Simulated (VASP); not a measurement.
Here is a VASP 6.6.1 calculation.

The input INCAR:

```
SYSTEM = La36CO54
PREC     = Accurate       ! precision mode
ENCUT    = 520            ! plane-wave cutoff, eV
EDIFF    = 1E-7           ! SCF threshold, eV
ISMEAR   = -1             ! smearing method
SIGMA    = 0.01           ! smearing width, eV
LREAL    = Auto         
LASPH    = .TRUE.         ! aspherical terms in the spheres
NELM     = 80             ! most SCF steps
ALGO     = Normal         ! electronic algorithm
ISIF     = 2              ! what is computed and relaxed
LWAVE    = .FALSE.        ! write WAVECAR
LCHARG   = .TRUE.         ! write CHGCAR
GGA      = PE             ! functional
LELF     = .TRUE.         ! ELF
LVHAR    = .TRUE.       
NBANDS   = 413            ! bands
```

File KPOINTS:

```
Automatic mesh
0
G
  1 1 1
  0 0 0
```

Contents of POSCAR:

```
La36CO54
1.0
   11.8217180600     -0.0000000900      0.0000000000
   -5.9108589500     10.2379082000      0.0000000000
    0.0000000000      0.0000000000     12.3757188400
La O C
36 54 1
Direct
    0.2214504482      0.1111298322      0.3776405282
    0.1109497170      0.2214758099      0.1221900739
    0.2223655107      0.1106450652      0.8766169578
    0.1104900339      0.2224402647      0.6231414191
    0.2293652263      0.4455352531      0.3713916791
    0.1103060069      0.5574830227      0.1232024596
    0.2187466314      0.4420095327      0.8742941836
    0.1104945312      0.5538395050      0.6226776884
    0.2200487327      0.7782425730      0.3758306132
    0.1107739006      0.8922212264      0.1247489556
    0.2230900352      0.7770194716      0.8742907091
    0.1134969497      0.8875434154      0.6223896244
    0.5573652249      0.1103459836      0.3766347685
    0.4453674984      0.2292800438      0.1282971131
    0.5538456698      0.1106374493      0.8771210901
    0.4420166537      0.2189091752      0.6254849597
    0.5643550621      0.4390778822      0.3989085453
    0.4389539490      0.5644627718      0.1009563175
    0.5579493410      0.4452836420      0.8747403799
    0.4452721934      0.5580876414      0.6250790843
    0.5575361229      0.7784247421      0.3698875240
    0.4391369843      0.8946069705      0.1225348620
    0.5599898928      0.7848021191      0.8733968620
    0.4474334830      0.8908039477      0.6215315732
    0.8920433420      0.1107542731      0.3750418913
    0.7780609586      0.2200286451      0.1239789801
    0.8874626930      0.1135890318      0.8773834587
    0.7769659940      0.2233050957      0.6255472591
    0.8946014021      0.4391809335      0.3772952554
    0.7781488040      0.5575597044      0.1301201183
    0.8907824497      0.4476496556      0.8784357612
    0.7848136173      0.5600146005      0.6264162995
    0.8782684913      0.7696479520      0.3740031638
    0.7695720426      0.8783115548      0.1257760474
    0.8914625157      0.7804643218      0.8770977379
    0.7804160231      0.8915246056      0.6226846375
    0.2240557890      0.1128246120      0.1802624178
    0.1127720347      0.2242292044      0.3196949649
    0.0067676322     -0.0021719280     -0.0013730112
    0.2215901112      0.1105888037      0.6762218913
    0.1104353430      0.2216042541      0.8234178662
   -0.0023758452      0.0067463000      0.5012195316
    0.2200798343      0.4442298105      0.1710955159
    0.1163708563      0.5562378466      0.3225310830
   -0.0022287664      0.3326361141     -0.0037376415
    0.2234561929      0.4452442756      0.6797945322
    0.1101386158      0.5556262958      0.8223990971
    0.0061999903      0.3352745437      0.4990367897
    0.2182361284      0.7790821976      0.1790472965
    0.1074935918      0.8883162294      0.3273748420
   -0.0035597530      0.6650768757      0.0004226825
    0.2259475877      0.7756887311      0.6746793546
    0.1137828560      0.8878905566      0.8207212148
    0.0060964098      0.6658357222      0.5068819097
    0.5561085591      0.1163556096      0.1773032361
    0.4441952644      0.2202368878      0.3287935071
    0.3350487193      0.0064148876      0.0010181227
    0.5555692528      0.1102108974      0.6774395175
    0.4452165946      0.2235243758      0.8199311192
    0.3325760270     -0.0023727474      0.5035766472
    0.5478333346      0.4546502038      0.1957761025
    0.4546322327      0.5479863593      0.3038208971
    0.3344788806      0.3300699678     -0.0002153410
    0.5577278899      0.4448771137      0.6713805563
    0.4447053191      0.5577436258      0.8284245249
    0.3302175770      0.3346943499      0.4998382785
    0.5494660566      0.7902859541      0.1698401545
    0.4423387957      0.8891693364      0.3246331023
    0.3279478630      0.6721598685     -0.0002970333
    0.5573460026      0.7799261230      0.6791899613
    0.4444624861      0.8911691590      0.8215127647
    0.3458842680      0.6580377456      0.4926960671
    0.8882282587      0.1075899547      0.1724937377
    0.7789908896      0.2183218511      0.3207627816
    0.6659283157      0.0062334081     -0.0069932099
    0.8877564576      0.1138779580      0.6790042751
    0.7756455775      0.2261159237      0.8252513759
    0.6647777539     -0.0039068469      0.4991115328
    0.8890845203      0.4424300347      0.1750768604
    0.7901966146      0.5494366585      0.3301304799
    0.6577275885      0.3456963073      0.0070878307
    0.8911203141      0.4445415012      0.6784413179
    0.7798103172      0.5574055714      0.8207249317
    0.6720357858      0.3278993125      0.5002767177
    0.8915762774      0.7778817630      0.1783605485
    0.7779358248      0.8916272633      0.3214013708
    0.6699432509      0.6703036330     -0.0033833994
    0.8916650976      0.7805304486      0.6770240265
    0.7805532383      0.8918069875      0.8228016596
    0.6700465201      0.6701569233      0.5031256027
    0.5787414208      0.5787789787      0.2498386591
```

Potentials or basis: VASP PAW PBE potentials, release 64 (La, O, C).

Command:

```console
$ cat potpaw_PBE.64/La/POTCAR potpaw_PBE.64/O/POTCAR potpaw_PBE.64/C/POTCAR > POTCAR
$ mpirun -np 1 vasp_gam > vasp.out
```

**Question.** Estimate the pressure.

**Answer.** 0.2 GPa.

**Question.** What does it give for the band gap on the k mesh?

**Answer.** 1.64 eV.

Stress tensor (GPa, compression positive):
```
 0.17 -0.05  0.45
-0.05  0.11 -0.26
 0.45 -0.26  0.36
```

Caveat: the k points lie up to 0.61 Å⁻¹ apart; spin-orbit coupling is left out, which moves the levels of the heavy elements.

The PBE single point behind this (91 atoms in its input) needed 45 min of wall time on one MPI rank of AMD EPYC 7R13 (Zen 3). The host was shared with other jobs, which can slow a run.
